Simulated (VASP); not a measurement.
Input of a VASP 6.6.1 run:

INCAR

```
ALGO = Normal
EDIFF = 1E-6
ENCUT = 520
GGA = PE
ISIF = 2
ISMEAR = -4
IVDW = 13
LASPH = T
LCHARG = T
LELF = T
LREAL = F
LVHAR = T
LWAVE = F
NBANDS = 46
NELM = 100
PREC = Accurate
SIGMA = 0.1
```

KPOINTS

```
k-points
0
Gamma
  5 5 5
```

Contents of POSCAR:

```
Lu2BiN2
1.0
    0.0000000000      4.0987881789     -0.0000001627
    4.0987881789      0.0000000000     -0.0000001627
    2.0493938698      2.0493938698     -5.5323001184
N Lu Bi
2 2 1
Direct
    0.2500000000      0.7500000000      0.5000000000
    0.7500000000      0.2500000000      0.5000000000
    0.3233574496      0.3233574496      0.3532851008
    0.6766425504      0.6766425504      0.6467148992
    0.0000000000      0.0000000000      0.0000000000
```

Potentials or basis: VASP PAW PBE potentials, release 64 (N, Lu, Bi_d).

Command:

```sh
$ cat potpaw_PBE.64/N/POTCAR potpaw_PBE.64/Lu/POTCAR potpaw_PBE.64/Bi_d/POTCAR > POTCAR
$ mpirun -np 1 vasp_std > vasp.out
```

Task: Predict the dispersion energy per atom.

Result: -0.306 eV.

Task: Estimate the band gap on the k mesh.

Result: Zero (an odd number of electrons rules out a gap without spin polarisation).

Task: Estimate the pressure.

Result: 0.6 GPa.

Forces in eV/Å, atoms in the order of the input:
```
N    0.000  0.000  0.000
N    0.000  0.000  0.000
Lu   0.000  0.000  0.126
Lu   0.000  0.000 -0.126
Bi   0.000  0.000  0.000
```

Caveat: spin-orbit coupling is left out, which moves the levels of the heavy elements; tetrahedron occupations give inexact forces and stress in metals.

The PBE+D4 single point behind this (5 atoms in its input) took 2.1 min (wall time) on one MPI rank of virtual AMD Turin. The host was shared with other jobs.
